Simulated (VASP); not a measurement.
Here is a VASP 6.6.1 calculation.

File INCAR:

```
PREC     = Accurate       # precision mode
ENCUT    = 520            # plane-wave cutoff, eV
EDIFF    = 1E-7           # SCF threshold, eV
ISMEAR   = -1             # smearing method
SIGMA    = 0.1            # smearing width, eV
LREAL    = False          # projectors in reciprocal space
LASPH    = True           # aspherical terms in the spheres
NELM     = 80             # most SCF steps
ALGO     = Normal         # electronic algorithm
ISIF     = 2              # what is computed and relaxed
LWAVE    = False          # write WAVECAR
LCHARG   = False          # write CHGCAR
GGA      = PE             # functional
NBANDS   = 34             # bands
```

The input KPOINTS:

```
regular mesh
0
Gamma
  17 17 4
```

The input POSCAR:

```
Nb
1.0
    2.9037863784      0.0000000000      0.0000000000
   -1.4518931892      2.5147527709      0.0000000000
    0.0000000000      0.0000000000     10.6469520818
Nb
4
Direct
    1.0000000000      1.0000000000      1.0000000000
    1.0000000000      1.0000000000      0.5000000000
    0.3333333333      0.6666666667      0.2500000000
    0.6666666667      0.3333333333      0.7500000000
```

Potentials or basis: VASP PAW PBE potentials, release 64 (Nb_sv).

Launch:

```sh
$ cat potpaw_PBE.64/Nb_sv/POTCAR > POTCAR
$ mpirun -np 1 vasp_std > vasp.out
```

Q: Estimate the pressure.

A: -6.1 GPa.

Q: What does it give for the band gap on the k mesh?

A: Zero (bands 26 and 27 overlap by 1.31 eV).

Stress tensor (GPa, compression positive):
```
-6.19  0.00  0.00
 0.00 -6.19  0.00
 0.00  0.00 -5.96
```

Caveat: the cell stands under tension.

Run time: the PBE single point behind this (4 atoms in its input) took 1.8 min (wall time) on one MPI rank of Intel Xeon 6975P-C (Granite Rapids). The host was shared with other jobs.
